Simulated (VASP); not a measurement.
# SnO2 (C2/m) in VASP: a series of runs

Aim: see how the results for SnO2 move with the level of theory and the settings. Levels: PBEsol, r2SCAN+rVV10. Tasks: single point.

Everything below comes from runs of VASP 6.6.1. Logs are shortened: lines on timing, memory, paths and dates and some standing lists are left out, and cuts for length are marked.

## (1) The cell of the first run

The typed cell holds 6 atoms: a = 3.211 Å, b = 3.211 Å, c = 9.050 Å, α = 100.23°, β = 100.23°, γ = 60.00°.

## (2) Single point, PBEsol

INCAR

```
  PREC = Accurate
  ENCUT = 600
  EDIFF = 1E-6
  ISMEAR = -1
  SIGMA = 0.03
  LREAL = F
  LASPH = T
  NELM = 120
  ALGO = Normal
  ISIF = 2
  LWAVE = F
  LCHARG = T
  GGA = PS
  LELF = T
  LVHAR = T
  NBANDS = 35
  GGA_COMPAT = F
```

KPOINTS

```
regular mesh
0
Gamma
  10 10 2
```

POSCAR

```
SnO2
1.0
    2.7804689870     -1.6053494267      0.0250963102
    2.7804689870      1.6053494267      0.0250963102
   -1.9360889377      0.0000000000      8.8404567499
Sn O
2 4
Direct
    0.2501988997      0.2501988997      0.7499812165
    0.7498011003      0.7498011003      0.2500187835
   -0.1204406348     -0.1204406348      0.6381601073
    1.1204406348      1.1204406348      0.3618398927
    0.6208363784      0.6208363784      0.8617945017
    0.3791636216      0.3791636216      0.1382054983
```

Potentials or basis: VASP PAW PBE potentials, release 64 (Sn_d, O).

Run with:

```console
> cat potpaw_PBE.64/Sn_d/POTCAR potpaw_PBE.64/O/POTCAR > POTCAR
> mpirun -np 1 vasp_std > vasp.out
```

OUTCAR:

```text
PREC = Accurate
   ENCUT = 600
   EDIFF = 1E-6
   ISMEAR = -1
   LREAL = F
   LASPH = T
   NELM = 120
   ISIF = 2
   GGA = PS

 ion  position               nearest neighbor table
   1  0.250  0.250  0.750-   5 2.10   3 2.10   5 2.10   5 2.10   3 2.10   3 2.10
   2  0.750  0.750  0.250-   6 2.10   4 2.10   6 2.10   6 2.10   4 2.10   4 2.10
   3  0.880  0.880  0.638-   1 2.10   1 2.10   1 2.10
   4  0.120  0.120  0.362-   2 2.10   2 2.10   2 2.10
   5  0.621  0.621  0.862-   1 2.10   1 2.10   1 2.10
   6  0.379  0.379  0.138-   2 2.10   2 2.10   2 2.10

  LATTYP: Found a base centered monoclinic cell.
 ALAT       =     5.5611644869
 B/A-ratio  =     0.5773429038
 C/A-ratio  =     1.6273531922
 COS(beta)  =    -0.2051076645

  Lattice vectors:

 A1 = (   2.7804689870,  -1.6053494267,   0.0250963102)
 A2 = (   2.7804689870,   1.6053494267,   0.0250963102)
 A3 = (  -1.9360889377,   0.0000000000,   8.8404567499)

Analysis of symmetry for initial positions (statically):
=====================================================================
 Subroutine PRICEL returns:
 Original cell was already a primitive cell.

 Routine SETGRP: Setting up the symmetry group for a
 base centered monoclinic supercell.

 Subroutine GETGRP returns: Found  4 space group operations
 (whereof  4 operations were pure point group operations)
 out of a pool of  4 trial point group operations.

The static configuration has the point symmetry C_2h.

Analysis of symmetry for dynamics (positions and initial velocities):
=====================================================================
 Subroutine PRICEL returns:
 Original cell was already a primitive cell.

 Routine SETGRP: Setting up the symmetry group for a
 base centered monoclinic supercell.

 Subroutine GETGRP returns: Found  4 space group operations
 (whereof  4 operations were pure point group operations)
 out of a pool of  4 trial point group operations.

The dynamic configuration has the point symmetry C_2h.

 Subroutine INISYM returns: Found  4 space group operations
 (whereof  4 operations are pure point group operations),
 and found     1 'primitive' translations

----------------------------------------------------------------------------------------

                                     Primitive cell

  volume of cell :      79.0770

  direct lattice vectors                    reciprocal lattice vectors
     2.780468987 -1.605349427  0.025096310     0.179471017 -0.311458672  0.039304740
     2.780468987  1.605349427  0.025096310     0.179471017  0.311458672  0.039304740
    -1.936088938  0.000000000  8.840456750    -0.001018966  0.000000000  0.112893171

  length of vectors
     3.210729574  3.210729574  9.049978780     0.361609199  0.361609199  0.112897769

  position of ions in fractional coordinates (direct lattice)
     0.250198900  0.250198900  0.749981216
     0.749801100  0.749801100  0.250018784
     0.879559365  0.879559365  0.638160107
     0.120440635  0.120440635  0.361839893
     0.620836378  0.620836378  0.861794502
     0.379163622  0.379163622  0.138205498

  ion indices of the primitive-cell ions
   primitive index   ion index
                 1           1
                 2           2
                 3           3
                 4           4
                 5           5
                 6           6

----------------------------------------------------------------------------------------

 KPOINTS: regular mesh

Automatic generation of k-mesh.
 Grid dimensions read from file:
 generate k-points for:   10   10    2

 Generating k-lattice:

  Cartesian coordinates                     Fractional coordinates (reciprocal lattice)
     0.017947102 -0.031145867  0.003930474     0.100000000  0.000000000  0.000000000
     0.017947102  0.031145867  0.003930474     0.000000000  0.100000000  0.000000000
    -0.000509483  0.000000000  0.056446585     0.000000000  0.000000000  0.500000000

  Length of vectors
     0.036160920  0.036160920  0.056448885

  Shift w.r.t. Gamma in fractional coordinates (k-lattice)
     0.000000000  0.000000000  0.000000000

 Subroutine IBZKPT returns following result:
 ===========================================

 Found     62 irreducible k-points:

 Following reciprocal coordinates:
            Coordinates               Weight
  0.000000  0.000000  0.000000      1.000000
  0.100000  0.000000  0.000000      4.000000
  0.200000  0.000000  0.000000      4.000000
  0.300000  0.000000  0.000000      4.000000
  0.400000  0.000000 -0.000000      4.000000
  0.500000  0.000000 -0.000000      2.000000
[... 16 lines left out ...]
  0.300000  0.300000  0.000000      2.000000
  0.400000  0.300000  0.000000      4.000000
 [... further k-points ...]
   k-points           NKPTS =     62   k-points in BZ     NKDIM =     62   number of bands    NBANDS=     35
   number of dos      NEDOS =    301   number of ions     NIONS =      6
   total plane-waves  NPLWV =  56448
   dimension x,y,z NGX =    28 NGY =   28 NGZ =   72
   dimension x,y,z NGXF=    56 NGYF=   56 NGZF=  144
   ions per type =               2   4
   NGX,Y,Z   is equivalent  to a cutoff of  14.50, 14.50, 13.23 a.u.
   NGXF,Y,Z  is equivalent  to a cutoff of  29.00, 29.00, 26.45 a.u.
 SYSTEM =  unknown system
   PREC   = accura    normal or accurate (medium, high low for compatibility)
   ISTART =      0    job   : 0-new  1-cont  2-samecut
   ICHARG =      2    charge: 1-file 2-atom 10-const
   ISPIN  =      1    spin polarized calculation?
   LNONCOLLINEAR =      F non collinear calculations
   LSORBIT =      F    spin-orbit coupling
   LASPH  =      T    aspherical Exc in radial PAW
   ENCUT  =  600.0 eV  44.10 Ry    6.64 a.u.   6.41  6.41 18.08*2*pi/ulx,y,z
   NELM   =    120;   NELMIN=  2; NELMDL= -5     # of ELM steps
   EDIFF  = 0.1E-05   stopping-criterion for ELM
   LREAL  =      F    real-space projection
   EDIFFG = 0.1E-04   stopping-criterion for IOM
   NSW    =      0    number of steps for IOM
   IBRION =     -1    ionic relax: 0-MD 1-quasi-New 2-CG
   NFREE  =      0    steps in history (QN), initial steepest desc. (CG)
   ISIF   =      2    stress and relaxation
   ISYM   =      2    0-nonsym 1-usesym 2-fastsym
   POTIM  = 0.5000    time-step for ionic-motion
   TEBEG  =    0.0;   TEEND  =   0.0 temperature during run
   PSTRESS=    0.0 pullay stress
   NELECT =      52.0000    total number of electrons
   NUPDOWN=      -1.0000    fix difference up-down
   EMIN   =  10.00;   EMAX   =-10.00  energy-range for DOS
   EFERMI =   0.00;   METHOD = LEGACY
   ISMEAR =    -1;   SIGMA  =   0.03  broadening in eV -4-tet -1-fermi 0-gaus
   EFERMI_NEDOS =   21; number of points for ismear=-14 and -15
   IALGO  =     38    algorithm
   IMIX   =      4    mixing-type and parameters
     AMIX     =   0.40;   BMIX     =  1.00
     AMIX_MAG =   1.60;   BMIX_MAG =  1.00
  volume/ion in A,a.u.               =      13.18        88.94
  Fermi-wavevector in a.u.,A,eV,Ry     =   1.423615  2.690243 27.574660  2.026680
  Thomas-Fermi vector in A             =   2.544194
   LORBIT       =      0    0 simple, 1 ext, 2 COOP (PROOUT), +10 PAW based schemes
   GGA     = PS    functional components
   LHFCALC =     F    Hartree Fock is set to
   AEXX    =    0.0000 exact exchange contribution
   IVDW    =     0    specifies the selected vdW correction
   LEPSILON=     F    determine dielectric tensor
   LRPA    =     F    only Hartree local field effects (RPA)
 non-spin polarized calculation
  energy-cutoff  :      600.00
  volume of cell :       79.08
 maximum number of plane-waves:      2666
 NGX is ok and might be reduce to    28

 number of electron      51.9999988 magnetization

 Free energy of the ion-electron system (eV)
  ---------------------------------------------------
  ext. energy  EPLUGINS =         0.00000000
  ---------------------------------------------------
  free energy    TOTEN  =       -38.65625511 eV

  energy without entropy =      -38.65625511  energy(sigma->0) =      -38.65625511

 E-fermi :   5.1557     XC(G=0): -10.8466

 val. band max:        4.3853446371   @ k =  -0.1000   0.1000   0.0000
 cond. band min:       6.1851841374   @ k =   0.0000   0.0000   0.0000
 fundamental gap:      1.7998395003
 Fermi energy:         5.1556580172

 k-point     1 :       0.0000    0.0000    0.0000
  band No.  band energies     occupation
      1     -15.6662      2.00000
      2     -15.6660      2.00000
      3     -15.3790      2.00000
      4     -15.3790      2.00000
      5     -15.3782      2.00000
      6     -15.3782      2.00000
[... 27 lines left out ...]
     34      15.6367      0.00000
     35      17.0552      0.00000

 k-point     2 :       0.1000    0.0000    0.0000
  band No.  band energies     occupation
      1     -15.6220      2.00000
      2     -15.6200      2.00000
      3     -15.4675      2.00000
      4     -15.4644      2.00000
      5     -15.3565      2.00000
      6     -15.3555      2.00000
[... 27 lines left out ...]
     34      15.8459      0.00000
     35      17.4559      0.00000

 k-point     3 :       0.2000    0.0000    0.0000
  band No.  band energies     occupation
      1     -15.7463      2.00000
      2     -15.7385      2.00000
      3     -15.4582      2.00000
      4     -15.4516      2.00000
      5     -15.3067      2.00000
      6     -15.3055      2.00000
[... 27 lines left out ...]
     34      16.3474      0.00000
     35      17.2437      0.00000
[... 723 lines left out ...]
 k-point    23 :       0.3000    0.3000    0.0000
  band No.  band energies     occupation
      1     -16.0020      2.00000
      2     -16.0004      2.00000
      3     -15.3416      2.00000
      4     -15.3403      2.00000
      5     -15.2766      2.00000
      6     -15.2746      2.00000
[... 27 lines left out ...]
     34      16.7509      0.00000
     35      16.8808      0.00000

 k-point    24 :       0.4000    0.3000    0.0000
  band No.  band energies     occupation
      1     -16.0758      2.00000
      2     -16.0752      2.00000
      3     -15.3916      2.00000
      4     -15.3900      2.00000
      5     -15.2852      2.00000
      6     -15.2836      2.00000
[... 27 lines left out ...]
     34      16.3585      0.00000
     35      16.6729      0.00000

 [... further k-points ...]
[... 5 lines left out ...]
  --------------------------------------------------------------------------------------
  -------------------------------------------------------------------------------------
  Total        0.3483218      0.3488827      0.0048832      0.0000000      0.0000000      0.0088244
  in kB        7.0573449      7.0687080      0.0989393      0.0000000      0.0000000      0.1787912
  external PRESSURE =       4.7416641 kB  Pullay stress =       0.0000000 kB

 VOLUME and BASIS-vectors are now :
 -----------------------------------------------------------------------------
  energy-cutoff  :      600.00
  volume of cell :       79.08
      direct lattice vectors                 reciprocal lattice vectors
     2.780468987 -1.605349427  0.025096310     0.179471017 -0.311458672  0.039304740
     2.780468987  1.605349427  0.025096310     0.179471017  0.311458672  0.039304740
    -1.936088938  0.000000000  8.840456750    -0.001018966  0.000000000  0.112893171

 POSITION                                       TOTAL-FORCE (eV/Angst)
 -----------------------------------------------------------------------------------
     -0.06069      0.00000      6.64273        -0.000224      0.000000     -0.001055
      3.68554      0.00000      2.24791         0.000224      0.000000      0.001055
      3.65564      0.00000      5.68577        -0.000922      0.000000     -0.049416
     -0.03079      0.00000      3.20488         0.000922      0.000000      0.049416
      1.78392      0.00000      7.64982        -0.000175      0.000000      0.050658
      1.84093      0.00000      1.24083         0.000175      0.000000     -0.050658
 -----------------------------------------------------------------------------------
    total drift:                               -0.000000     -0.000000      0.000000

  FREE ENERGIE OF THE ION-ELECTRON SYSTEM (eV)
  ---------------------------------------------------
  free  energy   TOTEN  =       -38.6562551090 eV

  energy  without entropy=      -38.6562551090  energy(sigma->0) =      -38.65625511
```

Run time: 4.8 min. Hardware: 1 thread of Oxide Virtual Turin-like, shared host; peak memory 0.29 GiB.

Results:

```
Free energy            : -38.6563 eV
Pressure               : 0.5 GPa
Largest force          : 0.051 eV/Å
Band gap on the k mesh : 1.80 eV
```

Forces in eV/Å, atoms in the order of the input:
```
Sn   0.000  0.000 -0.001
Sn   0.000  0.000  0.001
O   -0.001  0.000 -0.049
O    0.001  0.000  0.049
O    0.000  0.000  0.051
O    0.000  0.000 -0.051
```

Caveat: the PAW data sets were made with another functional, which shifts forces and pressure a little; spin-orbit coupling is left out, which moves the levels of the heavy elements. A k mesh can miss the band edges.

[end of part 1 of 2]
